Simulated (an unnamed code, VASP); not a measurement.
# Two plane-wave programs on Pt

File INCAR:

```
SYSTEM = Pt
PREC = Accurate ; ENCUT = 570
EDIFF = 1E-6 ; ISMEAR = 0
SIGMA = 0.15 ; LREAL = .FALSE.
LASPH = .TRUE. ; NELM = 120
ALGO = Normal ; ISIF = 2
LWAVE = .FALSE. ; LCHARG = .TRUE.
GGA = CA ; LELF = .TRUE.
LVHAR = .TRUE. ; NBANDS = 15
GGA_COMPAT = .FALSE.
```

The input KPOINTS:

```
Automatic mesh
0
G
  20 20 20
  0 0 0
```

File POSCAR:

```
Pt
1.0
    0.0000000000      1.9468328700      1.9809024452
    1.8397570622      0.0000000000      1.9809024452
    1.8397570622      1.9468328700      0.0000000000
Pt
1
Direct
    0.0000000000      0.0000000000      0.0000000000
```

Input for the unnamed code:

```yaml
crystal:
  lattice:
    - [0.0, 1.94683287, 1.9809024452]
    - [1.8397570622, 0.0, 1.9809024452]
    - [1.8397570622, 1.94683287, 0.0]
  atoms:
    - { symbol: Pt, position: [0.0, 0.0, 0.0] }
basis:
  ecutwfc: 420
kpoints:
  mp_grid: { grid: [20, 20, 20] }
hamiltonian:
  xc: lda
scf:
  occupations: { method: gaussian, width: 0.15 }
output:
  forces: true
  stress: true
  eigenvalues: true
```

Change from the starting cell: normal strain along x -0.0550, normal strain along z +0.0175.

Alike in both runs: task single point; functional LDA; k mesh 20 × 20 × 20; occupations gaussian, width 0.15 eV; no spin polarisation.

```csv
,VASP,unnamed code
version,VASP 6.6.1,unnamed code
potentials or method,"VASP PAW LDA potentials, release 64 (Pt_sv_GW)","scalar-relativistic, plane waves, PAW"
plane-wave cutoff (eV),570,420
valence electrons in the cell,18,18
```

|  | VASP | unnamed code | unnamed code less VASP |
| --- | --- | --- | --- |
| gap on the k mesh at the Fermi level (eV) | none | none | - |
| pressure (GPa) | 13.6 | 14.0 | +0.37 |
| traceless stress, the component that is largest in VASP (GPa) | 4.06 | 4.08 | +0.023 |

LDA's correlation is that of Perdew and Zunger in VASP and of Perdew and Wang (1992) in the unnamed code. A gap of «none» marks a metal or a gap that the smearing closes.

Neither program's run includes spin-orbit coupling.

Run times:

|  | unnamed code | VASP |
| --- | --- | --- |
| wall time | 3.9 s | not given |
| run on | 1 thread | 1 core |
| processor | AMD EPYC 9R45 (Zen 5) | AMD EPYC 7R13 (Zen 3) |
| launch command | `dft run input.yaml --threads 1 --pin off --max-ram 2048MiB --backend cpu --events-out ev --progress --plain --runs-dir out` | `mpirun -np 1 vasp_std > vasp.out` |

Each time is that of a single run on a shared host, so it is rough. A time includes anything else that the run computed. The unnamed code was a development build. These times show the scale of the cost.
